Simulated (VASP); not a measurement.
# ErCl (Pm-3m) in VASP: relaxation of cell and atoms with PBE

Aim: the relaxation of cell and atoms of ErCl with PBE.

All numbers are computed with VASP 6.6.1; they aren't measurements. Logs are shortened: lines on timing, memory, paths and dates and some standing lists are left out, and cuts for length are marked.

## (1) The cell of the first run

Symmetry: Pm-3m, No. 221, cubic system. Conventional cell: a = 3.455 Å, b = 3.455 Å, c = 3.455 Å, α = 90.00°, β = 90.00°, γ = 90.00°. Er (site symmetry m-3m) has 8 Cl at 2.99 Å and 6 Er at 3.46 Å within 3.9 Å. Cl (site symmetry m-3m) has 8 Er at 2.99 Å and 6 Cl at 3.46 Å within 3.9 Å.

The cell was generated, and may not be a known phase.

## (2) Relaxation of cell and atoms, PBE

Input file INCAR:

```
ALGO = All
EDIFF = 1E-7
EDIFFG = -0.01
ENCUT = 690
GGA = PE
GGA_COMPAT = False
IBRION = 2
ISEARCH = 1
ISIF = 3
ISMEAR = 0
KPAR = 4
LASPH = True
LCHARG = False
LMAXMIX = 6
LREAL = False
LWAVE = False
NELM = 300
NELMIN = 4
NSW = 100
PREC = Accurate
SIGMA = 0.1
```

Input file KPOINTS:

```
k-points
0
Gamma
  16 16 16
```

Input file POSCAR:

```
ErCl
1.0
    3.4553390560      0.0000000000      0.0000000000
    0.0000000000      3.4553390560      0.0000000000
    0.0000000000      0.0000000000      3.4553390560
Er Cl
1 1
Direct
    0.5000000000      0.5000000000      0.5000000000
    0.0000000000      0.0000000000      0.0000000000
```

Potentials or basis: VASP PAW PBE potentials, release 64 (Er, Cl).

Run with:

```console
cat potpaw_PBE.64/Er/POTCAR potpaw_PBE.64/Cl/POTCAR > POTCAR
mpirun -np 4 vasp_std > vasp.out
```

OUTCAR:

```text
EDIFF = 1E-7
   EDIFFG = -0.01
   ENCUT = 690
   GGA = PE
   IBRION = 2
   ISIF = 3
   ISMEAR = 0
   LASPH = True
   LREAL = False
   NELM = 300
   NELMIN = 4
   NSW = 100
   PREC = Accurate

 ion  position               nearest neighbor table
   1  0.500  0.500  0.500-   2 2.99   2 2.99   2 2.99   2 2.99   2 2.99   2 2.99   2 2.99   2 2.99

   2  0.000  0.000  0.000-   1 2.99   1 2.99   1 2.99   1 2.99   1 2.99   1 2.99   1 2.99   1 2.99

  LATTYP: Found a simple cubic cell.
 ALAT       =     3.4553390560

  Lattice vectors:

 A1 = (   3.4553390560,   0.0000000000,   0.0000000000)
 A2 = (   0.0000000000,   3.4553390560,   0.0000000000)
 A3 = (   0.0000000000,   0.0000000000,   3.4553390560)

Analysis of symmetry for initial positions (statically):
=====================================================================
 Subroutine PRICEL returns:
 Original cell was already a primitive cell.

 Routine SETGRP: Setting up the symmetry group for a
 simple cubic supercell.

 Subroutine GETGRP returns: Found 48 space group operations
 (whereof 48 operations were pure point group operations)
 out of a pool of 48 trial point group operations.

The static configuration has the point symmetry O_h .

Analysis of symmetry for dynamics (positions and initial velocities):
=====================================================================
 Subroutine PRICEL returns:
 Original cell was already a primitive cell.

 Routine SETGRP: Setting up the symmetry group for a
 simple cubic supercell.

 Subroutine GETGRP returns: Found 48 space group operations
 (whereof 48 operations were pure point group operations)
 out of a pool of 48 trial point group operations.

The dynamic configuration has the point symmetry O_h .

 Subroutine INISYM returns: Found 48 space group operations
 (whereof 48 operations are pure point group operations),
 and found     1 'primitive' translations

----------------------------------------------------------------------------------------

                                     Primitive cell

  volume of cell :      41.2546

  direct lattice vectors                    reciprocal lattice vectors
     3.455339056  0.000000000  0.000000000     0.289407200  0.000000000  0.000000000
     0.000000000  3.455339056  0.000000000     0.000000000  0.289407200  0.000000000
     0.000000000  0.000000000  3.455339056     0.000000000  0.000000000  0.289407200

  length of vectors
     3.455339056  3.455339056  3.455339056     0.289407200  0.289407200  0.289407200

  position of ions in fractional coordinates (direct lattice)
     0.500000000  0.500000000  0.500000000
     0.000000000  0.000000000  0.000000000

  ion indices of the primitive-cell ions
   primitive index   ion index
                 1           1
                 2           2

----------------------------------------------------------------------------------------

 KPOINTS: k-points

Automatic generation of k-mesh.
 Grid dimensions read from file:
 generate k-points for:   16   16   16

 Generating k-lattice:

  Cartesian coordinates                     Fractional coordinates (reciprocal lattice)
     0.018087950  0.000000000  0.000000000     0.062500000  0.000000000  0.000000000
     0.000000000  0.018087950  0.000000000     0.000000000  0.062500000  0.000000000
     0.000000000  0.000000000  0.018087950     0.000000000  0.000000000  0.062500000

  Length of vectors
     0.018087950  0.018087950  0.018087950

  Shift w.r.t. Gamma in fractional coordinates (k-lattice)
     0.000000000  0.000000000  0.000000000

 Subroutine IBZKPT returns following result:
 ===========================================

 Found    165 irreducible k-points:

 Following reciprocal coordinates:
            Coordinates               Weight
  0.000000  0.000000  0.000000      1.000000
  0.062500  0.000000  0.000000      6.000000
  0.125000  0.000000  0.000000      6.000000
  0.187500  0.000000  0.000000      6.000000
  0.250000  0.000000  0.000000      6.000000
  0.312500  0.000000  0.000000      6.000000
[... 16 lines left out ...]
  0.437500  0.125000  0.000000     24.000000
  0.500000  0.125000  0.000000     12.000000
 [... further k-points ...]
   k-points           NKPTS =    165   k-points in BZ     NKDIM =    165   number of bands    NBANDS=     18
   number of dos      NEDOS =    301   number of ions     NIONS =      2
   total plane-waves  NPLWV =  27000
   dimension x,y,z NGX =    30 NGY =   30 NGZ =   30
   dimension x,y,z NGXF=    60 NGYF=   60 NGZF=   60
   ions per type =               1   1
   NGX,Y,Z   is equivalent  to a cutoff of  14.43, 14.43, 14.43 a.u.
   NGXF,Y,Z  is equivalent  to a cutoff of  28.87, 28.87, 28.87 a.u.
 SYSTEM =  unknown system
   PREC   = accura    normal or accurate (medium, high low for compatibility)
   ISTART =      0    job   : 0-new  1-cont  2-samecut
   ICHARG =      2    charge: 1-file 2-atom 10-const
   ISPIN  =      1    spin polarized calculation?
   LNONCOLLINEAR =      F non collinear calculations
   LSORBIT =      F    spin-orbit coupling
   LASPH  =      T    aspherical Exc in radial PAW
   ENCUT  =  690.0 eV  50.71 Ry    7.12 a.u.   7.40  7.40  7.40*2*pi/ulx,y,z
   NELM   =    300;   NELMIN=  4; NELMDL= -5     # of ELM steps
   EDIFF  = 0.1E-06   stopping-criterion for ELM
   LREAL  =      F    real-space projection
   EDIFFG = -.1E-01   stopping-criterion for IOM
   NSW    =    100    number of steps for IOM
   IBRION =      2    ionic relax: 0-MD 1-quasi-New 2-CG
   NFREE  =      1    steps in history (QN), initial steepest desc. (CG)
   ISIF   =      3    stress and relaxation
   ISYM   =      2    0-nonsym 1-usesym 2-fastsym
   POTIM  = 0.5000    time-step for ionic-motion
   TEBEG  =    0.0;   TEEND  =   0.0 temperature during run
   PSTRESS=    0.0 pullay stress
   NELECT =      29.0000    total number of electrons
   NUPDOWN=      -1.0000    fix difference up-down
   EMIN   =  10.00;   EMAX   =-10.00  energy-range for DOS
   EFERMI =   0.00;   METHOD = LEGACY
   ISMEAR =     0;   SIGMA  =   0.10  broadening in eV -4-tet -1-fermi 0-gaus
   EFERMI_NEDOS =   21; number of points for ismear=-14 and -15
   IALGO  =     58    algorithm
   IMIX   =      4    mixing-type and parameters
     AMIX     =   0.40;   BMIX     =  1.00
     AMIX_MAG =   1.60;   BMIX_MAG =  1.00
  volume/ion in A,a.u.               =      20.63       139.20
  Fermi-wavevector in a.u.,A,eV,Ry     =   1.455627  2.750737 28.828712  2.118851
  Thomas-Fermi vector in A             =   2.572640
   LORBIT       =      0    0 simple, 1 ext, 2 COOP (PROOUT), +10 PAW based schemes
   GGA     = PE    functional components
   LHFCALC =     F    Hartree Fock is set to
   AEXX    =    0.0000 exact exchange contribution
   IVDW    =     0    specifies the selected vdW correction
   LEPSILON=     F    determine dielectric tensor
   LRPA    =     F    only Hartree local field effects (RPA)
 conjugate gradient relaxation of ions
 non-spin polarized calculation
 Gauss-broadening in eV      SIGMA  =   0.10
  energy-cutoff  :      690.00
  volume of cell :       41.25
 maximum number of plane-waves:      1743
 NGX is ok and might be reduce to    30

--------------------------------------- Ionic step        1  -------------------------------------------

 number of electron      28.9999995 magnetization

 Free energy of the ion-electron system (eV)
  ---------------------------------------------------
  ext. energy  EPLUGINS =         0.00000000
  ---------------------------------------------------
  free energy    TOTEN  =        -8.01297678 eV

  energy without entropy =       -7.87751814  energy(sigma->0) =       -7.94524746

------------------------ aborting loop because EDIFF is reached ----------------------------------------

  FORCE on cell =-STRESS in cart. coord.  units (eV):
  Direction    XX          YY          ZZ          XY          YZ          ZX
  --------------------------------------------------------------------------------------
  -------------------------------------------------------------------------------------
  Total        0.3918660      0.3918660      0.3918660     -0.0000000     -0.0000000     -0.0000000
  in kB       15.2186494     15.2186494     15.2186494     -0.0000000     -0.0000000     -0.0000000
  external PRESSURE =      15.2186494 kB  Pullay stress =       0.0000000 kB

 VOLUME and BASIS-vectors are now :
 -----------------------------------------------------------------------------
  energy-cutoff  :      690.00
  volume of cell :       41.25
      direct lattice vectors                 reciprocal lattice vectors
     3.455339056  0.000000000  0.000000000     0.289407200  0.000000000  0.000000000
     0.000000000  3.455339056  0.000000000     0.000000000  0.289407200  0.000000000
     0.000000000  0.000000000  3.455339056     0.000000000  0.000000000  0.289407200
[... 73 lines left out ...]
 POSITION                                       TOTAL-FORCE (eV/Angst)
 -----------------------------------------------------------------------------------
      1.75588      1.75588      1.75588        -0.000000     -0.000000      0.000000
      0.00000      0.00000      0.00000         0.000000      0.000000      0.000000
 -----------------------------------------------------------------------------------
    total drift:                                0.000000      0.000000      0.000000

  FREE ENERGIE OF THE ION-ELECTRON SYSTEM (eV)
  ---------------------------------------------------
  free  energy   TOTEN  =        -8.0232619223 eV

  energy  without entropy=       -7.8815407522  energy(sigma->0) =       -7.95240134

--------------------------------------- Ionic step        4  -------------------------------------------

 number of electron      29.0000019 magnetization

 Free energy of the ion-electron system (eV)
  ---------------------------------------------------
  ext. energy  EPLUGINS =         0.00000000
  ---------------------------------------------------
  free energy    TOTEN  =        -8.02334859 eV

  energy without entropy =       -7.88095646  energy(sigma->0) =       -7.95215253

 E-fermi :   6.0672     XC(G=0): -10.6216

 val. band max:        6.0672854721   @ k =   0.0625   0.0625   0.0000
 cond. band min:       6.0678430124   @ k =   0.3750   0.3750   0.0000
 fundamental gap:      0.0005575402
 Fermi energy:         6.0671554305

 k-point     1 :       0.0000    0.0000    0.0000
  band No.  band energies     occupation
      1     -42.5100      2.00000
      2     -16.9032      2.00000
      3     -16.9032      2.00000
      4     -16.9032      2.00000
      5     -12.8722      2.00000
      6       0.0775      2.00000
[... 10 lines left out ...]
     17       6.0679      0.99836
     18       6.0679      0.99836
[... 463 lines left out ...]
 k-point    24 :       0.5000    0.1250    0.0000
  band No.  band energies     occupation
      1     -42.4887      2.00000
      2     -17.4252      2.00000
      3     -16.9206      2.00000
      4     -16.8508      2.00000
      5     -12.2334      2.00000
      6      -2.4750      2.00000
[... 10 lines left out ...]
     17       8.4282      0.00000
     18       8.4991      0.00000

 [... further k-points ...]

------------------------ aborting loop because EDIFF is reached ----------------------------------------

  FORCE on cell =-STRESS in cart. coord.  units (eV):
  Direction    XX          YY          ZZ          XY          YZ          ZX
  --------------------------------------------------------------------------------------
  -------------------------------------------------------------------------------------
  Total        0.0005501      0.0005501      0.0005501     -0.0000000     -0.0000000     -0.0000000
  in kB        0.0202486      0.0202486      0.0202486     -0.0000000     -0.0000000     -0.0000000
  external PRESSURE =       0.0202486 kB  Pullay stress =       0.0000000 kB

 VOLUME and BASIS-vectors are now :
 -----------------------------------------------------------------------------
  energy-cutoff  :      690.00
  volume of cell :       43.53
      direct lattice vectors                 reciprocal lattice vectors
     3.517738316 -0.000000000 -0.000000000     0.284273562  0.000000000  0.000000000
    -0.000000000  3.517738316  0.000000000     0.000000000  0.284273562  0.000000000
    -0.000000000 -0.000000000  3.517738316     0.000000000  0.000000000  0.284273562

 POSITION                                       TOTAL-FORCE (eV/Angst)
 -----------------------------------------------------------------------------------
      1.75887      1.75887      1.75887        -0.000000     -0.000000      0.000000
      0.00000      0.00000      0.00000         0.000000      0.000000      0.000000
 -----------------------------------------------------------------------------------
    total drift:                                0.000000      0.000000      0.000000

  FREE ENERGIE OF THE ION-ELECTRON SYSTEM (eV)
  ---------------------------------------------------
  free  energy   TOTEN  =        -8.0233485931 eV

  energy  without entropy=       -7.8809574304  energy(sigma->0) =       -7.95215301

 reached required accuracy - stopping structural energy minimisation
```

Wall time 8.4 min (4 MPI ranks of Intel Xeon 6975P-C (Granite Rapids), shared host); peak memory 0.5 GiB.

What came out:

```yaml
Free_energy: -8.0233 eV
Relaxed_volume: 21.77 Å³/atom
Relaxed_cell: a = 3.518 Å, b = 3.518 Å, c = 3.518 Å, α = 90.00°, β = 90.00°, γ = 90.00°
Space_group_after_relaxing_to_0.1_Å: Pm-3m (No. 221)
Energy_gained_by_relaxing: 5.2 meV/atom
Ionic_steps: 4
Pressure_after_relaxing: 0.0 GPa
Band_gap_on_the_k_mesh: zero (an odd number of electrons rules out a gap without spin polarisation)
```

Step by step:
```
step  energy change (eV)  largest force (eV/Å)  pressure (GPa)  volume (Å³)
   1              0.0000                0.0000            1.52        41.25
   2             -0.0081                0.0000            0.66        42.44
   3             -0.0103                0.0000            0.13        43.31
   4             -0.0104                0.0000            0.00        43.53
```

Final structure:
```
CELL_PARAMETERS angstrom
3.51774 0.00000 0.00000
0.00000 3.51774 0.00000
0.00000 0.00000 3.51774
ATOMIC_POSITIONS crystal
Er 0.50000 0.50000 0.50000
Cl 0.00000 0.00000 0.00000
```

Caveat: spin-orbit coupling is left out, which moves the levels of the heavy elements; an odd number of electrons without spin polarisation forces a metal; a magnetic or distorted state may lie lower; the run has no spin polarisation; semilocal functionals describe open f shells poorly, which spoils levels, moments and volumes. With open d or f shells a metallic result of PBE can be an artefact of self-interaction; +U or a hybrid may open a gap.
